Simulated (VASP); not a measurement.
# InAs (Imm2) in VASP: single point with PBE

Aim: the single point of InAs with PBE.

Program: VASP 6.6.1. These are calculated values, not measurements. Logs are shortened: lines on timing, memory, paths and dates and some standing lists are left out, and cuts for length are marked.

## (1) The cell of the first run

The structure is orthorhombic, space group Imm2 (No. 44). The conventional cell has a = 4.268 Å, b = 4.268 Å, c = 6.036 Å, α = 90.00°, β = 90.00°, γ = 90.00°. Within 3.3 Å of In (site symmetry mm2) lie 4 As at 2.50 to 2.73 Å. Within 3.3 Å of As (site symmetry mm2) lie 4 In at 2.50 to 2.73 Å.

## (2) Single point, PBE

Contents of INCAR:

```
SYSTEM = InAs
PREC = Accurate
ENCUT = 500
EDIFF = 1E-6
ISMEAR = 0
SIGMA = 0.01
LREAL = .False.
LASPH = .True.
NELM = 120
ALGO = Normal
ISIF = 2
LWAVE = .False.
LCHARG = .False.
GGA = PE
NBANDS = 16
GGA_COMPAT = .False.
```

Contents of KPOINTS:

```
Automatic mesh
0
Gamma
  6 6 6
  0 0 0
```

Contents of POSCAR:

```
InAs
1.0
    0.0000000000      3.0180000000      3.0180000000
    3.0180000000      0.0000000000      3.0180000000
    3.0180000000      3.0180000000      0.0000000000
In As
1 1
Direct
   -0.0331345262      0.0331345262      0.0331345262
    0.2500000000      0.2500000000      0.2500000000
```

Potentials or basis: VASP PAW PBE potentials, release 64 (In_d, As).

On the command line:

```bash
> cat potpaw_PBE.64/In_d/POTCAR potpaw_PBE.64/As/POTCAR > POTCAR
> mpirun -np 1 vasp_std > vasp.out
```

OUTCAR:

```text
SYSTEM = InAs
   PREC = Accurate
   ENCUT = 500
   EDIFF = 1E-6
   ISMEAR = 0
   LREAL = .False.
   LASPH = .True.
   NELM = 120
   ISIF = 2
   GGA = PE

 ion  position               nearest neighbor table
   1  0.967  0.033  0.033-   2 2.50   2 2.50   2 2.73   2 2.73
   2  0.250  0.250  0.250-   1 2.50   1 2.50   1 2.73   1 2.73

  LATTYP: Found a face centered cubic cell.
 ALAT       =     6.0360000000

  Lattice vectors:

 A1 = (   0.0000000000,   3.0180000000,   3.0180000000)
 A2 = (   3.0180000000,   0.0000000000,   3.0180000000)
 A3 = (   3.0180000000,   3.0180000000,   0.0000000000)

Analysis of symmetry for initial positions (statically):
=====================================================================
 Subroutine PRICEL returns:
 Original cell was already a primitive cell.

 Routine SETGRP: Setting up the symmetry group for a
 face centered cubic supercell.

 Subroutine GETGRP returns: Found  4 space group operations
 (whereof  4 operations were pure point group operations)
 out of a pool of 48 trial point group operations.

The static configuration has the point symmetry C_2v.

Analysis of symmetry for dynamics (positions and initial velocities):
=====================================================================
 Subroutine PRICEL returns:
 Original cell was already a primitive cell.

 Routine SETGRP: Setting up the symmetry group for a
 face centered cubic supercell.

 Subroutine GETGRP returns: Found  4 space group operations
 (whereof  4 operations were pure point group operations)
 out of a pool of 48 trial point group operations.

The dynamic configuration has the point symmetry C_2v.

 Subroutine INISYM returns: Found  4 space group operations
 (whereof  4 operations are pure point group operations),
 and found     1 'primitive' translations

----------------------------------------------------------------------------------------

                                     Primitive cell

  volume of cell :      54.9778

  direct lattice vectors                    reciprocal lattice vectors
     0.000000000  3.018000000  3.018000000    -0.165672631  0.165672631  0.165672631
     3.018000000  0.000000000  3.018000000     0.165672631 -0.165672631  0.165672631
     3.018000000  3.018000000  0.000000000     0.165672631  0.165672631 -0.165672631

  length of vectors
     4.268096531  4.268096531  4.268096531     0.286953414  0.286953414  0.286953414

  position of ions in fractional coordinates (direct lattice)
     0.966865474  0.033134526  0.033134526
     0.250000000  0.250000000  0.250000000

  ion indices of the primitive-cell ions
   primitive index   ion index
                 1           1
                 2           2

----------------------------------------------------------------------------------------

 KPOINTS: Automatic mesh

Automatic generation of k-mesh.
 Grid dimensions read from file:
 generate k-points for:    6    6    6

 Generating k-lattice:

  Cartesian coordinates                     Fractional coordinates (reciprocal lattice)
    -0.027612105  0.027612105  0.027612105     0.166666667  0.000000000  0.000000000
     0.027612105 -0.027612105  0.027612105     0.000000000  0.166666667  0.000000000
     0.027612105  0.027612105 -0.027612105     0.000000000  0.000000000  0.166666667

  Length of vectors
     0.047825569  0.047825569  0.047825569

  Shift w.r.t. Gamma in fractional coordinates (k-lattice)
     0.000000000  0.000000000  0.000000000

 Subroutine IBZKPT returns following result:
 ===========================================

 Found     46 irreducible k-points:

 Following reciprocal coordinates:
            Coordinates               Weight
  0.000000  0.000000  0.000000      1.000000
  0.166667  0.000000  0.000000      4.000000
  0.000000  0.166667  0.000000      4.000000
  0.333333  0.000000  0.000000      4.000000
  0.000000  0.333333  0.000000      4.000000
  0.500000  0.000000  0.000000      2.000000
[... 16 lines left out ...]
  0.000000 -0.166667  0.166667      2.000000
 -0.333333 -0.166667 -0.166667      2.000000
 [... further k-points ...]
   k-points           NKPTS =     46   k-points in BZ     NKDIM =     46   number of bands    NBANDS=     16
   number of dos      NEDOS =    301   number of ions     NIONS =      2
   total plane-waves  NPLWV =  32768
   dimension x,y,z NGX =    32 NGY =   32 NGZ =   32
   dimension x,y,z NGXF=    64 NGYF=   64 NGZF=   64
   ions per type =               1   1
   NGX,Y,Z   is equivalent  to a cutoff of  12.46, 12.46, 12.46 a.u.
   NGXF,Y,Z  is equivalent  to a cutoff of  24.93, 24.93, 24.93 a.u.
 SYSTEM =  InAs
   PREC   = accura    normal or accurate (medium, high low for compatibility)
   ISTART =      0    job   : 0-new  1-cont  2-samecut
   ICHARG =      2    charge: 1-file 2-atom 10-const
   ISPIN  =      1    spin polarized calculation?
   LNONCOLLINEAR =      F non collinear calculations
   LSORBIT =      F    spin-orbit coupling
   LASPH  =      T    aspherical Exc in radial PAW
   ENCUT  =  500.0 eV  36.75 Ry    6.06 a.u.   7.78  7.78  7.78*2*pi/ulx,y,z
   NELM   =    120;   NELMIN=  2; NELMDL= -5     # of ELM steps
   EDIFF  = 0.1E-05   stopping-criterion for ELM
   LREAL  =      F    real-space projection
   EDIFFG = 0.1E-04   stopping-criterion for IOM
   NSW    =      0    number of steps for IOM
   IBRION =     -1    ionic relax: 0-MD 1-quasi-New 2-CG
   NFREE  =      0    steps in history (QN), initial steepest desc. (CG)
   ISIF   =      2    stress and relaxation
   ISYM   =      2    0-nonsym 1-usesym 2-fastsym
   POTIM  = 0.5000    time-step for ionic-motion
   TEBEG  =    0.0;   TEEND  =   0.0 temperature during run
   PSTRESS=    0.0 pullay stress
   NELECT =      18.0000    total number of electrons
   NUPDOWN=      -1.0000    fix difference up-down
   EMIN   =  10.00;   EMAX   =-10.00  energy-range for DOS
   EFERMI =   0.00;   METHOD = LEGACY
   ISMEAR =     0;   SIGMA  =   0.01  broadening in eV -4-tet -1-fermi 0-gaus
   EFERMI_NEDOS =   21; number of points for ismear=-14 and -15
   IALGO  =     38    algorithm
   IMIX   =      4    mixing-type and parameters
     AMIX     =   0.40;   BMIX     =  1.00
     AMIX_MAG =   1.60;   BMIX_MAG =  1.00
  volume/ion in A,a.u.               =      27.49       185.50
  Fermi-wavevector in a.u.,A,eV,Ry     =   1.128331  2.132236 17.321990  1.273130
  Thomas-Fermi vector in A             =   2.265020
   LORBIT       =      0    0 simple, 1 ext, 2 COOP (PROOUT), +10 PAW based schemes
   GGA     = PE    functional components
   LHFCALC =     F    Hartree Fock is set to
   AEXX    =    0.0000 exact exchange contribution
   IVDW    =     0    specifies the selected vdW correction
   LEPSILON=     F    determine dielectric tensor
   LRPA    =     F    only Hartree local field effects (RPA)
 non-spin polarized calculation
 Gauss-broadening in eV      SIGMA  =   0.01
  energy-cutoff  :      500.00
  volume of cell :       54.98
 maximum number of plane-waves:      1411
   NGX = 15   NGY = 15   NGZ = 15

 number of electron      17.9999994 magnetization

 Free energy of the ion-electron system (eV)
  ---------------------------------------------------
  ext. energy  EPLUGINS =         0.00000000
  ---------------------------------------------------
  free energy    TOTEN  =        -7.48798316 eV

  energy without entropy =       -7.48798316  energy(sigma->0) =       -7.48798316

 E-fermi :   4.7149     XC(G=0):  -9.1164

 val. band max:        4.6500589532   @ k =   0.0000   0.0000   0.0000
 cond. band min:       4.8682372576   @ k =   0.0000   0.0000   0.0000
 fundamental gap:      0.2181783044
 Fermi energy:         4.7149041621

 k-point     1 :       0.0000    0.0000    0.0000
  band No.  band energies     occupation
      1      -9.9472      2.00000
      2      -9.9380      2.00000
      3      -9.8563      2.00000
      4      -9.7673      2.00000
      5      -9.7664      2.00000
      6      -7.3090      2.00000
[... 8 lines left out ...]
     15      14.1956      0.00000
     16      14.2575      0.00000

 k-point     2 :       0.1667    0.0000    0.0000
  band No.  band energies     occupation
      1      -9.9836      2.00000
      2      -9.9110      2.00000
      3      -9.8472      2.00000
      4      -9.7679      2.00000
      5      -9.7676      2.00000
      6      -7.0245      2.00000
[... 8 lines left out ...]
     15      13.0977      0.00000
     16      13.2704      0.00000

 k-point     3 :       0.0000    0.1667    0.0000
  band No.  band energies     occupation
      1      -9.9699      2.00000
      2      -9.9280      2.00000
      3      -9.8589      2.00000
      4      -9.7671      2.00000
      5      -9.7650      2.00000
      6      -7.0396      2.00000
[... 8 lines left out ...]
     15      13.2201      0.00000
     16      13.3355      0.00000

 k-point     4 :       0.3333    0.0000    0.0000
  band No.  band energies     occupation
      1     -10.0345      2.00000
      2      -9.8781      2.00000
      3      -9.8349      2.00000
      4      -9.7682      2.00000
      5      -9.7622      2.00000
      6      -6.2953      2.00000
[... 8 lines left out ...]
     15      13.3685      0.00000
     16      13.6960      0.00000
[... 324 lines left out ...]
 k-point    22 :      -0.1667    0.1667    0.0000
  band No.  band energies     occupation
      1     -10.0114      2.00000
      2      -9.9041      2.00000
      3      -9.8424      2.00000
      4      -9.7711      2.00000
      5      -9.7621      2.00000
      6      -6.6099      2.00000
[... 8 lines left out ...]
     15      13.7645      0.00000
     16      14.6547      0.00000

 k-point    23 :       0.0000   -0.1667    0.1667
  band No.  band energies     occupation
      1      -9.9945      2.00000
      2      -9.9166      2.00000
      3      -9.8632      2.00000
      4      -9.7705      2.00000
      5      -9.7596      2.00000
      6      -6.6444      2.00000
[... 8 lines left out ...]
     15      13.9168      0.00000
     16      14.7159      0.00000

 k-point    24 :      -0.3333   -0.1667   -0.1667
  band No.  band energies     occupation
      1     -10.0217      2.00000
      2      -9.8739      2.00000
      3      -9.8364      2.00000
      4      -9.7732      2.00000
      5      -9.7660      2.00000
      6      -6.5766      2.00000
[... 8 lines left out ...]
     15      13.5139      0.00000
     16      14.6138      0.00000

 [... further k-points ...]

------------------------ aborting loop because EDIFF is reached ----------------------------------------

  FORCE on cell =-STRESS in cart. coord.  units (eV):
  Direction    XX          YY          ZZ          XY          YZ          ZX
  --------------------------------------------------------------------------------------
  -------------------------------------------------------------------------------------
  Total        1.5262088      1.9738545      1.9738545      0.0000000      1.8514545      0.0000000
  in kB       44.4771395     57.5225345     57.5225345      0.0000000     53.9555252      0.0000000
  external PRESSURE =      53.1740695 kB  Pullay stress =       0.0000000 kB

 VOLUME and BASIS-vectors are now :
 -----------------------------------------------------------------------------
  energy-cutoff  :      500.00
  volume of cell :       54.98
      direct lattice vectors                 reciprocal lattice vectors
     0.000000000  3.018000000  3.018000000    -0.165672631  0.165672631  0.165672631
     3.018000000  0.000000000  3.018000000     0.165672631 -0.165672631  0.165672631
     3.018000000  3.018000000  0.000000000     0.165672631  0.165672631 -0.165672631

 POSITION                                       TOTAL-FORCE (eV/Angst)
 -----------------------------------------------------------------------------------
      0.20000      3.01800      3.01800        -1.570785     -0.000000     -0.000000
      1.50900      1.50900      1.50900         1.570785      0.000000      0.000000
 -----------------------------------------------------------------------------------
    total drift:                                0.000309     -0.000000     -0.000000

  FREE ENERGIE OF THE ION-ELECTRON SYSTEM (eV)
  ---------------------------------------------------
  free  energy   TOTEN  =        -7.4879831585 eV

  energy  without entropy=       -7.4879831585  energy(sigma->0) =       -7.48798316
```

Run time: 30 s. Hardware: 1 thread of Intel Xeon Platinum 8488C (Sapphire Rapids), shared host; peak memory 0.2 GiB.

What came out:

| Property | Result |
| --- | --- |
| Free energy | -7.4880 eV |
| Pressure | 5.3 GPa |
| Largest force | 1.571 eV/Å |
| Band gap on the k mesh | 0.22 eV, direct |

Forces on the atoms (eV/Å):
```
In  -1.571  0.000  0.000
As   1.571  0.000  0.000
```

Caveat: spin-orbit coupling is left out, which moves the levels of the heavy elements; forces of over 1 eV/Å act on the atoms, so gaps and moduli don't describe the material at rest.
